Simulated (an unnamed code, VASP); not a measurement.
Cr in VASP and in the unnamed code

```
CELL_PARAMETERS angstrom
3.44126 0.00000 0.00000
-1.72063 2.98022 0.00000
0.00000 0.00000 3.90422
ATOMIC_POSITIONS crystal
Cr 0.22540 0.00000 0.33333
Cr 0.00000 0.22540 0.66667
Cr 0.77460 0.77460 0.00000
```

Alike in both runs: task relaxation of cell and atoms; functional r2SCAN; k mesh 6 × 6 × 4; occupations gaussian, width 0.1 eV; no spin polarisation.

```csv
,VASP,unnamed code
version,VASP 6.6.1,unnamed code
potentials or method,"VASP PAW PBE potentials, release 64 (Cr_pv), cutoff 600 eV","scalar-relativistic, plane waves, PAW"
valence electrons in the cell,36,42
```

The unnamed code gave:

```
gap on the k mesh at the Fermi level, each at its own relaxed structure (eV) : none
relaxed volume (Å³/atom)                                                     : 11.32
relaxed cell length with the largest relative difference (Å)                 : 2.505
```

Problem. Which values does VASP return?

Solution. gap on the k mesh at the Fermi level, each at its own relaxed structure (eV): none; relaxed volume (Å³/atom): 11.34; relaxed cell length with the largest relative difference (Å): 2.507.

VASP's potentials were made for PBE, not for r2SCAN. A gap of «none» marks a metal or a gap that the smearing closes. VASP's potentials hold 36 valence electrons a cell and the unnamed code's 42, so a difference there can come from the potentials and not from the codes.

The k mesh is coarse, so the values compare programs but aren't converged. Noted on VASP's run: the volume moved by over 15 %.
